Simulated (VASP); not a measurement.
# AlN (Imm2) in VASP: further runs

The runs below take AlN through single point, with PBE.

Everything below comes from runs of VASP 6.6.1. Logs are shortened: lines on timing, memory, paths and dates and some standing lists are left out, and cuts for length are marked.

**1. The cell of the first run**

The structure is orthorhombic, space group Imm2 (No. 44). Conventional cell: a = 3.105 Å, b = 3.123 Å, c = 4.391 Å, α = 90.00°, β = 90.00°, γ = 90.00°. Within 2.5 Å of Al (site symmetry mm2) lie 4 N at 1.90 to 1.91 Å. N (site symmetry mm2) has 4 Al at 1.90 to 1.91 Å within 2.5 Å.

**2. Single point, PBE**

Contents of INCAR:

```
SYSTEM = AlN
  ALGO = Normal
  EDIFF = 1E-6
  ENCUT = 600
  GGA = PE
  GGA_COMPAT = .FALSE.
  ISIF = 2
  ISMEAR = 0
  LASPH = .TRUE.
  LCHARG = .FALSE.
  LREAL = .FALSE.
  LWAVE = .FALSE.
  NBANDS = 16
  NELM = 120
  PREC = Accurate
  SIGMA = 0.02
```

Contents of KPOINTS:

```
k-points
0
G
  8 6 8
  0 0 0
```

Contents of POSCAR:

```
AlN
1.0
    3.1052302636      0.0000000000      0.0000000000
    0.0000000000      4.3914587530      0.0000000000
    0.0000000000      0.0000000000      3.1234843850
Al N
2 2
Direct
    0.0000000000      0.0000000000      0.0000000000
    0.5000000000      0.5000000000      0.5000000000
    0.0000000000      0.2500000000      0.5000000000
    0.5000000000      0.7500000000      0.0000000000
```

Potentials or basis: VASP PAW PBE potentials, release 64 (Al, N).

On the command line:

```
$ cat potpaw_PBE.64/Al/POTCAR potpaw_PBE.64/N/POTCAR > POTCAR
$ mpirun -np 1 vasp_std > vasp.out
```

OUTCAR:

```text
SYSTEM = AlN
   EDIFF = 1E-6
   ENCUT = 600
   GGA = PE
   ISIF = 2
   ISMEAR = 0
   LASPH = .TRUE.
   LREAL = .FALSE.
   NELM = 120
   PREC = Accurate

 ion  position               nearest neighbor table
   1  0.000  0.000  0.000-   4 1.90   4 1.90   3 1.91   3 1.91   2 3.11   2 3.11   2 3.11   2 3.11
                             2 3.11   2 3.11   2 3.11   2 3.11
   2  0.500  0.500  0.500-   3 1.90   3 1.90   4 1.91   4 1.91   1 3.11   1 3.11   1 3.11   1 3.11
                             1 3.11   1 3.11   1 3.11   1 3.11
   3  0.000  0.250  0.500-   2 1.90   2 1.90   1 1.91   1 1.91
   4  0.500  0.750  0.000-   1 1.90   1 1.90   2 1.91   2 1.91

  LATTYP: Found a simple orthorhombic cell.
 ALAT       =     3.1052302636
 B/A-ratio  =     1.0058785081
 C/A-ratio  =     1.4142135623

  Lattice vectors:

 A1 = (  -3.1052302636,   0.0000000000,   0.0000000000)
 A2 = (   0.0000000000,   0.0000000000,   3.1234843850)
 A3 = (   0.0000000000,   4.3914587530,   0.0000000000)

Analysis of symmetry for initial positions (statically):
=====================================================================
 Subroutine PRICEL returns following result:

  LATTYP: Found a body centered orthorhombic cell.
 ALAT       =     3.1052302636
 B/A-ratio  =     1.0058785081
 C/A-ratio  =     1.4142135623

  Lattice vectors:

 A1 = (   1.5526151318,   2.1957293765,   1.5617421925)
 A2 = (  -1.5526151318,   2.1957293765,  -1.5617421925)
 A3 = (  -1.5526151318,  -2.1957293765,   1.5617421925)

   2 primitive cells build up your supercell.

 Routine SETGRP: Setting up the symmetry group for a
 simple orthorhombic supercell.

 Subroutine GETGRP returns: Found  4 space group operations
 (whereof  4 operations were pure point group operations)
 out of a pool of  8 trial point group operations.

The static configuration has the point symmetry C_2v.

Analysis of symmetry for dynamics (positions and initial velocities):
=====================================================================
 Subroutine PRICEL returns following result:

  LATTYP: Found a body centered orthorhombic cell.
 ALAT       =     3.1052302636
 B/A-ratio  =     1.0058785081
 C/A-ratio  =     1.4142135623

  Lattice vectors:

 A1 = (   1.5526151318,   2.1957293765,   1.5617421925)
 A2 = (  -1.5526151318,   2.1957293765,  -1.5617421925)
 A3 = (  -1.5526151318,  -2.1957293765,   1.5617421925)

   2 primitive cells build up your supercell.

 Routine SETGRP: Setting up the symmetry group for a
 simple orthorhombic supercell.

 Subroutine GETGRP returns: Found  4 space group operations
 (whereof  4 operations were pure point group operations)
 out of a pool of  8 trial point group operations.

The dynamic configuration has the point symmetry C_2v.

 Subroutine INISYM returns: Found  4 space group operations
 (whereof  4 operations are pure point group operations),
 and found     2 'primitive' translations

----------------------------------------------------------------------------------------

                                     Primitive cell

  volume of cell :      21.2967

  direct lattice vectors                    reciprocal lattice vectors
     1.552615132  2.195729377  1.561742193    -0.000000000  0.227714765  0.320155274
    -1.552615132  2.195729377 -1.561742193    -0.322037310  0.227714765  0.000000000
    -1.552615132 -2.195729377  1.561742192    -0.322037310  0.000000000  0.320155274

  length of vectors
     3.109803839  3.109803839  3.109803839     0.392878371  0.394413543  0.454100681

  position of ions in fractional coordinates (direct lattice)
     0.000000000  0.000000000  0.000000000
     0.750000000  0.250000000  0.500000000

  ion indices of the primitive-cell ions
   primitive index   ion index
                 1           1
                 2           3

----------------------------------------------------------------------------------------

 KPOINTS: k-points

Automatic generation of k-mesh.
 Grid dimensions read from file:
 generate k-points for:    8    6    8

 Generating k-lattice:

  Cartesian coordinates                     Fractional coordinates (reciprocal lattice)
     0.040254664  0.000000000  0.000000000     0.125000000  0.000000000  0.000000000
     0.000000000  0.037952461  0.000000000     0.000000000  0.166666667  0.000000000
     0.000000000  0.000000000  0.040019409     0.000000000  0.000000000  0.125000000

  Length of vectors
     0.040254664  0.037952461  0.040019409

  Shift w.r.t. Gamma in fractional coordinates (k-lattice)
     0.000000000  0.000000000  0.000000000

 Subroutine IBZKPT returns following result:
 ===========================================

 Found    100 irreducible k-points:

 Following reciprocal coordinates:
            Coordinates               Weight
  0.000000  0.000000  0.000000      1.000000
  0.125000  0.000000  0.000000      2.000000
  0.250000  0.000000  0.000000      2.000000
  0.375000  0.000000  0.000000      2.000000
  0.500000  0.000000  0.000000      1.000000
  0.000000  0.166667  0.000000      2.000000
[... 16 lines left out ...]
  0.250000  0.000000  0.125000      4.000000
  0.375000  0.000000  0.125000      4.000000
 [... further k-points ...]
   k-points           NKPTS =    100   k-points in BZ     NKDIM =    100   number of bands    NBANDS=     16
   number of dos      NEDOS =    301   number of ions     NIONS =      4
   total plane-waves  NPLWV =  28224
   dimension x,y,z NGX =    28 NGY =   36 NGZ =   28
   dimension x,y,z NGXF=    56 NGYF=   72 NGZF=   56
   ions per type =               2   2
   NGX,Y,Z   is equivalent  to a cutoff of  14.99, 13.63, 14.90 a.u.
   NGXF,Y,Z  is equivalent  to a cutoff of  29.98, 27.26, 29.81 a.u.
 SYSTEM =  AlN
   PREC   = accura    normal or accurate (medium, high low for compatibility)
   ISTART =      0    job   : 0-new  1-cont  2-samecut
   ICHARG =      2    charge: 1-file 2-atom 10-const
   ISPIN  =      1    spin polarized calculation?
   LNONCOLLINEAR =      F non collinear calculations
   LSORBIT =      F    spin-orbit coupling
   LASPH  =      T    aspherical Exc in radial PAW
   ENCUT  =  600.0 eV  44.10 Ry    6.64 a.u.   6.20  8.77  6.24*2*pi/ulx,y,z
   NELM   =    120;   NELMIN=  2; NELMDL= -5     # of ELM steps
   EDIFF  = 0.1E-05   stopping-criterion for ELM
   LREAL  =      F    real-space projection
   EDIFFG = 0.1E-04   stopping-criterion for IOM
   NSW    =      0    number of steps for IOM
   IBRION =     -1    ionic relax: 0-MD 1-quasi-New 2-CG
   NFREE  =      0    steps in history (QN), initial steepest desc. (CG)
   ISIF   =      2    stress and relaxation
   ISYM   =      2    0-nonsym 1-usesym 2-fastsym
   POTIM  = 0.5000    time-step for ionic-motion
   TEBEG  =    0.0;   TEEND  =   0.0 temperature during run
   PSTRESS=    0.0 pullay stress
   NELECT =      16.0000    total number of electrons
   NUPDOWN=      -1.0000    fix difference up-down
   EMIN   =  10.00;   EMAX   =-10.00  energy-range for DOS
   EFERMI =   0.00;   METHOD = LEGACY
   ISMEAR =     0;   SIGMA  =   0.02  broadening in eV -4-tet -1-fermi 0-gaus
   EFERMI_NEDOS =   21; number of points for ismear=-14 and -15
   IALGO  =     38    algorithm
   IMIX   =      4    mixing-type and parameters
     AMIX     =   0.40;   BMIX     =  1.00
     AMIX_MAG =   1.60;   BMIX_MAG =  1.00
  volume/ion in A,a.u.               =      10.65        71.86
  Fermi-wavevector in a.u.,A,eV,Ry     =   1.181229  2.232200 18.984242  1.395302
  Thomas-Fermi vector in A             =   2.317507
   LORBIT       =      0    0 simple, 1 ext, 2 COOP (PROOUT), +10 PAW based schemes
   GGA     = PE    functional components
   LHFCALC =     F    Hartree Fock is set to
   AEXX    =    0.0000 exact exchange contribution
   IVDW    =     0    specifies the selected vdW correction
   LEPSILON=     F    determine dielectric tensor
   LRPA    =     F    only Hartree local field effects (RPA)
 non-spin polarized calculation
 Gauss-broadening in eV      SIGMA  =   0.02
  energy-cutoff  :      600.00
  volume of cell :       42.59
 maximum number of plane-waves:      1441
 NGX is ok and might be reduce to    28

 number of electron      15.9999998 magnetization

 Free energy of the ion-electron system (eV)
  ---------------------------------------------------
  ext. energy  EPLUGINS =         0.00000000
  ---------------------------------------------------
  free energy    TOTEN  =       -29.69670968 eV

  energy without entropy =      -29.69670968  energy(sigma->0) =      -29.69670968

 E-fermi :   5.8618     XC(G=0): -10.8384

 val. band max:        5.7752987823   @ k =   0.0000   0.0000   0.0000
 cond. band min:       9.0617767959   @ k =   0.0000   0.0000   0.0000
 fundamental gap:      3.2864780137
 Fermi energy:         5.8618350182

 k-point     1 :       0.0000    0.0000    0.0000
  band No.  band energies     occupation
      1      -9.0910      2.00000
      2      -6.4842      2.00000
      3       0.9468      2.00000
      4       3.9635      2.00000
      5       4.0329      2.00000
      6       5.7454      2.00000
[... 8 lines left out ...]
     15      19.4621      0.00000
     16      21.2034      0.00000

 k-point     2 :       0.1250    0.0000    0.0000
  band No.  band energies     occupation
      1      -8.9415      2.00000
      2      -6.4726      2.00000
      3       1.1150      2.00000
      4       3.3535      2.00000
      5       4.0698      2.00000
      6       4.9928      2.00000
[... 8 lines left out ...]
     15      19.2121      0.00000
     16      20.7237      0.00000

 k-point     3 :       0.2500    0.0000    0.0000
  band No.  band energies     occupation
      1      -8.5160      2.00000
      2      -6.4995      2.00000
      3       1.5793      2.00000
      4       2.2091      2.00000
      5       3.5565      2.00000
      6       4.3666      2.00000
[... 8 lines left out ...]
     15      18.6003      0.00000
     16      19.6763      0.00000

 k-point     4 :       0.3750    0.0000    0.0000
  band No.  band energies     occupation
      1      -7.8921      2.00000
      2      -6.7187      2.00000
      3       1.3982      2.00000
      4       2.2616      2.00000
      5       2.4179      2.00000
      6       4.3026      2.00000
[... 8 lines left out ...]
     15      18.0880      0.00000
     16      18.6403      0.00000

 k-point     5 :       0.5000    0.0000    0.0000
  band No.  band energies     occupation
      1      -7.2224      2.00000
      2      -7.2224      2.00000
      3       1.4627      2.00000
      4       1.4627      2.00000
      5       3.3451      2.00000
      6       3.3451      2.00000
[... 8 lines left out ...]
     15      18.0418      0.00000
     16      18.0418      0.00000

 k-point     6 :       0.0000    0.1667    0.0000
  band No.  band energies     occupation
      1      -8.9580      2.00000
      2      -6.7261      2.00000
      3       1.2156      2.00000
      4       4.0626      2.00000
      5       4.1303      2.00000
      6       5.1821      2.00000
[... 8 lines left out ...]
     15      18.9781      0.00000
     16      20.9358      0.00000
[... 267 lines left out ...]
 k-point    21 :       0.0000    0.0000    0.1250
  band No.  band energies     occupation
      1      -8.9438      2.00000
      2      -6.4761      2.00000
      3       1.1127      2.00000
      4       3.2979      2.00000
      5       4.1360      2.00000
      6       4.9674      2.00000
[... 8 lines left out ...]
     15      19.2113      0.00000
     16      20.7773      0.00000

 k-point    22 :       0.1250    0.0000    0.1250
  band No.  band energies     occupation
      1      -8.7969      2.00000
      2      -6.4597      2.00000
      3       1.2772      2.00000
      4       3.3824      2.00000
      5       3.5109      2.00000
      6       4.6257      2.00000
[... 8 lines left out ...]
     15      18.9433      0.00000
     16      19.4134      0.00000

 k-point    23 :       0.2500    0.0000    0.1250
  band No.  band energies     occupation
      1      -8.3799      2.00000
      2      -6.4706      2.00000
      3       1.7249      2.00000
      4       2.3196      2.00000
      5       3.4438      2.00000
      6       3.7857      2.00000
[... 8 lines left out ...]
     15      18.4875      0.00000
     16      18.8734      0.00000

 k-point    24 :       0.3750    0.0000    0.1250
  band No.  band energies     occupation
      1      -7.7722      2.00000
      2      -6.6604      2.00000
      3       1.4741      2.00000
      4       2.2381      2.00000
      5       2.5476      2.00000
      6       4.2871      2.00000
[... 8 lines left out ...]
     15      18.7149      0.00000
     16      18.7996      0.00000

 [... further k-points ...]

------------------------ aborting loop because EDIFF is reached ----------------------------------------

  FORCE on cell =-STRESS in cart. coord.  units (eV):
  Direction    XX          YY          ZZ          XY          YZ          ZX
  --------------------------------------------------------------------------------------
  -------------------------------------------------------------------------------------
  Total        0.3112579      0.0767383     -0.3592832      0.0000000      0.0000000      0.0000000
  in kB       11.7081713      2.8865616    -13.5146719      0.0000000      0.0000000      0.0000000
  external PRESSURE =       0.3600203 kB  Pullay stress =       0.0000000 kB

 VOLUME and BASIS-vectors are now :
 -----------------------------------------------------------------------------
  energy-cutoff  :      600.00
  volume of cell :       42.59
      direct lattice vectors                 reciprocal lattice vectors
     3.105230264  0.000000000  0.000000000     0.322037310  0.000000000  0.000000000
     0.000000000  4.391458753  0.000000000     0.000000000  0.227714765  0.000000000
     0.000000000  0.000000000  3.123484385     0.000000000  0.000000000  0.320155274

 POSITION                                       TOTAL-FORCE (eV/Angst)
 -----------------------------------------------------------------------------------
      0.00000      0.00000      0.00000        -0.000000      0.047748     -0.000000
      1.55262      2.19573      1.56174        -0.000000      0.047748     -0.000000
      0.00000      1.09786      1.56174        -0.000000     -0.047748     -0.000000
      1.55262      3.29359      0.00000         0.000000     -0.047748      0.000000
 -----------------------------------------------------------------------------------
    total drift:                                0.000000     -0.000071     -0.000000

  FREE ENERGIE OF THE ION-ELECTRON SYSTEM (eV)
  ---------------------------------------------------
  free  energy   TOTEN  =       -29.6967096765 eV

  energy  without entropy=      -29.6967096765  energy(sigma->0) =      -29.69670968
```

Wall time 46 s (1 thread of Intel Xeon 8481C, shared host); peak memory 0.21 GiB.

What came out:

* Free energy: -29.6967 eV
* Pressure: 0.0 GPa
* Largest force: 0.048 eV/Å
* Band gap on the k mesh: 3.29 eV

Forces on the atoms (eV/Å):
```
Al   0.000  0.048  0.000
Al   0.000  0.048  0.000
N    0.000 -0.048  0.000
N    0.000 -0.048  0.000
```

Stress tensor (GPa, compression positive):
```
 1.17  0.00  0.00
 0.00  0.29  0.00
 0.00  0.00 -1.35
```

Levels at points of the mesh, in eV from the valence-band top:
```csv
k point,band 6,band 7,band 8,band 9,band 10,band 11
"(0.00, 0.00, 0.00)",-0.03,0.00,0.00,3.29,3.99,8.44
"(0.50, 0.00, 0.00)",-2.43,-0.56,-0.56,7.69,7.69,8.97
"(0.00, 0.50, 0.00)",-1.01,-0.96,-0.96,5.85,5.85,10.04
"(0.50, 0.50, 0.00)",-0.52,-0.48,-0.48,7.14,7.14,9.70
"(0.00, 0.00, 0.50)",-2.45,-0.53,-0.53,7.71,7.71,9.06
"(0.50, 0.00, 0.50)",-1.75,-1.75,-1.75,3.30,3.30,8.49
"(0.00, 0.50, 0.50)",-0.48,-0.47,-0.47,7.20,7.20,9.70
"(0.50, 0.50, 0.50)",-3.37,-2.66,-2.66,6.00,6.00,11.30
```

**3. Single point, PBE**

Contents of INCAR:

```
PREC = Accurate
ENCUT = 600
EDIFF = 1E-6
ISMEAR = 0
SIGMA = 0.02
LREAL = False
LASPH = True
NELM = 120
ALGO = Normal
ISIF = 2
LWAVE = False
LCHARG = False
GGA = PE
NBANDS = 16
GGA_COMPAT = False
```

Contents of KPOINTS:

```
Automatic mesh
0
Gamma
  8 6 8
```

Contents of POSCAR:

```
AlN
1.0
    3.1052302636      0.0000000000      0.0000000000
    0.0000000000      4.3914587530      0.0000000000
    0.0000000000      0.0000000000      3.1176437397
Al N
2 2
Direct
    0.0000000000      0.0002696168      0.0000000000
    0.5000000000      0.5002696168      0.5000000000
    0.0000000000      0.2497303832      0.5000000000
    0.5000000000      0.7497303832      0.0000000000
```

Potentials or basis: VASP PAW PBE potentials, release 64 (Al, N).

On the command line:

```
$ cat potpaw_PBE.64/Al/POTCAR potpaw_PBE.64/N/POTCAR > POTCAR
$ mpirun -np 1 vasp_std > vasp.out
```

It took 61 s on 1 thread of Intel Xeon 8481C, shared host; peak memory 0.21 GiB.

It converged, with:

- Free energy: -29.6971 eV
- Pressure: 0.4 GPa
- Band gap on the k mesh: 3.29 eV

Stress tensor (GPa, compression positive):
```
 1.03  0.00  0.00
 0.00  0.57  0.00
 0.00  0.00 -0.41
```

Levels at points of the mesh, in eV from the valence-band top:
```tsv
k point	band 6	band 7	band 8	band 9	band 10	band 11
(0.00, 0.00, 0.00)	-0.03	-0.01	0.00	3.29	4.01	8.46
(0.50, 0.00, 0.00)	-2.44	-0.56	-0.56	7.70	7.70	9.01
(0.00, 0.50, 0.00)	-1.01	-0.96	-0.96	5.86	5.86	10.06
(0.50, 0.50, 0.00)	-0.52	-0.49	-0.49	7.17	7.17	9.72
(0.00, 0.00, 0.50)	-2.46	-0.53	-0.53	7.72	7.72	9.06
(0.50, 0.00, 0.50)	-1.76	-1.76	-1.76	3.30	3.30	8.49
(0.00, 0.50, 0.50)	-0.48	-0.48	-0.48	7.20	7.20	9.71
(0.50, 0.50, 0.50)	-3.38	-2.67	-2.67	6.00	6.00	11.30
```
